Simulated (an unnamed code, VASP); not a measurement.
**Li: VASP beside the unnamed code**

File INCAR:

```
PREC     = Accurate       # precision mode
ENCUT    = 520            # plane-wave cutoff, eV
EDIFF    = 1E-8           # SCF threshold, eV
ISMEAR   = -1             # smearing method
SIGMA    = 0.05           # smearing width, eV
LREAL    = False          # projectors in reciprocal space
LASPH    = True           # aspherical terms in the spheres
NELM     = 100            # most SCF steps
ALGO     = Normal         # electronic algorithm
ISIF     = 2              # what is computed and relaxed
LWAVE    = False          # write WAVECAR
LCHARG   = False          # write CHGCAR
GGA      = PE             # functional
LEFG     = True         
NBANDS   = 12             # bands
```

Contents of KPOINTS:

```
regular mesh
0
Gamma
  12 12 12
```

POSCAR

```
Li
1.0
    1.5400926188      0.8891728880      7.5373702775
   -1.5400926188      0.8891728880      7.5373702775
    0.0000000000     -1.7783457762      7.5373702775
Li
3
Direct
    0.0000000000      0.0000000000      0.0000000000
    0.2220000000      0.2220000000      0.2220000000
    0.7780000000      0.7780000000      0.7780000000
```

Input for the unnamed code:

```yaml
crystal:
  lattice:
    - [1.5400926188, 0.889172888, 7.5373702775]
    - [-1.5400926188, 0.889172888, 7.5373702775]
    - [0.0, -1.7783457762, 7.5373702775]
  atoms:
    - { symbol: Li, position: [0.0, 0.0, 0.0] }
    - { symbol: Li, position: [0.222, 0.222, 0.222] }
    - { symbol: Li, position: [0.778, 0.778, 0.778] }
kpoints:
  mp_grid: { grid: [12, 12, 12] }
scf:
  occupations: { method: fermi_dirac, width: 0.05 }
hamiltonian:
  xc: pbe
  pseudopotentials: { kind: all_electron, datasets: crystal }
output:
  forces: true
  stress: true
  eigenvalues: true
  efg: { contact_densities: true }
```

Change from the starting cell: volume scaled by 0.98, crystal datasets.

Alike in both runs: task electric field gradients; functional PBE; k mesh 12 × 12 × 12; occupations fermi-dirac, width 0.05 eV; no spin polarisation.

```csv
,VASP,unnamed code
version,VASP 6.6.1,unnamed code
potentials or method,"VASP PAW PBE potentials, release 64 (Li_sv), cutoff 520 eV","all-electron PAW with datasets made for the crystal, scalar-relativistic"
```

```csv
,VASP,unnamed code,unnamed code less VASP
rms of the force components (eV/Å),0.004,0.004,-0.0002
```

Atom by atom the forces differ by 0.000 eV/Å (rms over components). The unnamed code ran all-electron here, and VASP with PAW potentials. The unnamed code's warnings: printed levels off.

Noted on VASP's run: the cutoff is under 1.25 times that of the potentials, so the pressure is a little rough.

How long it took:

- unnamed code: 2.8 s of wall time on 1 thread of an Intel Xeon 6975P-C (Granite Rapids), started by `dft run input.yaml --threads 1 --pin off --max-ram 6144MiB --backend cpu --events-out ev --progress --plain --runs-dir out`.

Each run was timed once on a host shared with other jobs, which can slow it. A time includes anything else that the run computed. The unnamed code was a development build.
